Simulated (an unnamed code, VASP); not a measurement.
## Two plane-wave programs on Au

```
Au
1.0
     0.00000    2.83943    2.83943
     2.83943    0.00000    2.83943
     2.83943    2.83943    0.00000
Au
2
Cartesian
  0.7099 0.7099 0.7099
  4.9690 4.9690 4.9690
```

Alike in both runs: task relaxation of cell and atoms; functional r2SCAN; k mesh 10 × 10 × 10; occupations fermi-dirac, width 0.1 eV; no spin polarisation.

|  | VASP | unnamed code |
| --- | --- | --- |
| version | VASP 6.6.1 | unnamed code |
| potentials or method | VASP PAW PBE potentials, release 64 (Au), cutoff 600 eV | plane waves (500 eV) with PAW, scalar-relativistic |
| valence electrons in the cell | 22 | 38 |

VASP gave:

- relaxed volume (Å³/atom): 28.04
- relaxed length of the cell vector where the two differ most in proportion (Å): 4.296

**Question.** What did the unnamed code give for the same quantities?

**Answer.** Relaxed volume (Å³/atom): 27.99; relaxed length of the cell vector where the two differ most in proportion (Å): 4.294.

VASP's potentials were made for PBE, not for r2SCAN. VASP's potentials hold 22 valence electrons a cell and the unnamed code's 38, so a difference there can come from the potentials and not from the codes.

Spin-orbit coupling is off throughout. Noted on VASP's run: the volume moved by over 15 %.

How long it took:

- unnamed code: 44 s of wall time on 1 thread of an Intel Xeon Platinum 8259CL (Skylake/Cascade Lake), started by `dft run input.yaml --threads 1 --pin off --max-ram 3584MiB --backend cpu --events-out ev --progress --plain --runs-dir out`.

Each time is that of a single run on a shared host, so it is rough. The unnamed code's time covers its whole relaxation, of 6 steps. The unnamed code was a development build.
